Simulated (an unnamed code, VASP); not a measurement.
**Two plane-wave programs on Si4Ge**

```
CELL_PARAMETERS angstrom
0.00000 4.67444 4.67444
4.67444 0.00000 4.67444
4.67444 4.67444 0.00000
ATOMIC_POSITIONS crystal
Si 0.75480 0.24520 0.24520
Si 0.24520 0.75480 0.75480
Si 0.24520 0.75480 0.24520
Si 0.75480 0.24520 0.75480
Si 0.24520 0.24520 0.75480
Si 0.75480 0.75480 0.24520
Si 0.00000 0.00000 0.00000
Si 0.75000 0.75000 0.75000
Ge 0.50000 0.50000 0.50000
Ge 0.25000 0.25000 0.25000
```

Alike in both runs: functional PBE; k mesh 3 × 3 × 3; occupations gaussian, width 0.2 eV; no spin polarisation.

The unnamed code relaxed the structure, and its values are those at the end. VASP's run is a single point on that final structure, the one shown.

|  | VASP | unnamed code |
| --- | --- | --- |
| version | VASP 6.6.1 | unnamed code |
| potentials or method | VASP PAW PBE potentials, release 64 (Si, Ge_d) | scalar-relativistic, plane waves, PAW |
| plane-wave cutoff (eV) | 500 | 420 |
| valence electrons in the cell | 60 | 60 |

VASP gave:

| Property | Result |
| --- | --- |
| gap on the k mesh at the Fermi level (eV) | none |
| pressure (GPa) | 0.1 |
| rms of the force components (eV/Å) | 0.014 |

Problem. Estimate the unnamed code's values.

Solution. gap on the k mesh at the Fermi level (eV): none; pressure (GPa): 0.1; rms of the force components (eV/Å): 0.011.

A gap of «none» marks a metal or a gap that the smearing closes.

The k mesh is coarse, so the values compare programs but aren't converged.

How long it took:

- unnamed code: 6.2 s of wall time on 1 thread of an AMD EPYC 9R45 (Zen 5), started by `dft run input.yaml --threads 1 --pin off --max-ram 2560MiB --backend cpu --events-out ev --progress --plain --runs-dir out`.

Each run was timed once on a host shared with other jobs, which can slow it. The unnamed code's time covers its whole relaxation, of 6 steps. The unnamed code was a development build.
